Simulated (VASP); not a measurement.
Crystal: Hf2Pd2Se2Br2O3.

```xyz
11
Lattice="5.7607 0.0000 0.0000 -0.5225 5.8472 0.0000 -1.4885 -0.8866 6.6504" Properties=species:S:1:pos:R:3 pbc="T T T"
Hf    3.5663    2.0054    2.3269
Hf    0.5360    2.1234    3.9504
Pd    3.9014    0.0250    5.6428
Pd    0.4486    4.9633    2.3858
Se    2.0505    1.5287    6.2325
Se    2.4084    4.1009    3.5262
Br    4.1661    5.6578    1.0212
Br   -0.4146    4.0351    5.7341
O     4.5029    1.1680    3.9254
O     1.7542    1.0717    2.7176
O    -0.4211    3.0842    2.4395
```

Base run:

| Item | Value |
| --- | --- |
| Program | VASP 6.6.1 |
| Functional | PBE |
| Potentials or basis | VASP PAW PBE potentials, release 64 (Hf_pv, Pd, Se, Br, O) |
| Cutoff | 520 eV |
| k mesh | 5 × 5 × 4 |
| Occupations | fermi-dirac, width 0.05 eV |
| Spin | no spin polarisation |

Its results: band gap on the k mesh 0.20 eV (least direct gap 0.46 eV); pressure -0.6 GPa; largest force 0.187 eV/Å.

Problem. After a change of settings the same cell gave: band gap on the k mesh 0.17 eV (least direct gap 0.42 eV); pressure -4.8 GPa; largest force 0.454 eV/Å. Which change was it?
A. functional from PBE to r2SCAN0; k mesh from 5 × 5 × 4 to 2 × 2 × 2
B. functional from PBE to PBEsol
C. functional from PBE to RPBE; further incar settings from ALGO = Normal; EDIFF = 1e-06; NBANDS = 53 to ALGO = Normal; EDIFF = 1e-07; NBANDS = 53
D. further incar settings from ALGO = Normal; EDIFF = 1e-06; NBANDS = 53 to ALGO = Normal; EDIFF = 1e-07; NBANDS = 53

Solution. B.

PBEsol binds more tightly than PBE, so the same cell stands under less pressure.

Caveats: spin-orbit coupling is left out, which moves the levels of the heavy elements; the cell stands under tension (at least some runs); the PAW data sets were made with another functional, which shifts forces and pressure a little (at least some runs).

Wall-clock times with 11 atoms in the input: r2SCAN0 single point, 11 min on 2 MPI ranks; PBE single point (2 runs), 15 min each on one MPI rank; PBEsol single point, 18 min on one MPI rank; RPBE single point, 18 min on one MPI rank. They ran on various Intel Xeon processors. Launch command of the longest: `mpirun -np 1 vasp_std > vasp.out`. This isn't a like-for-like benchmark. The hosts were shared with other jobs, which can slow a run.
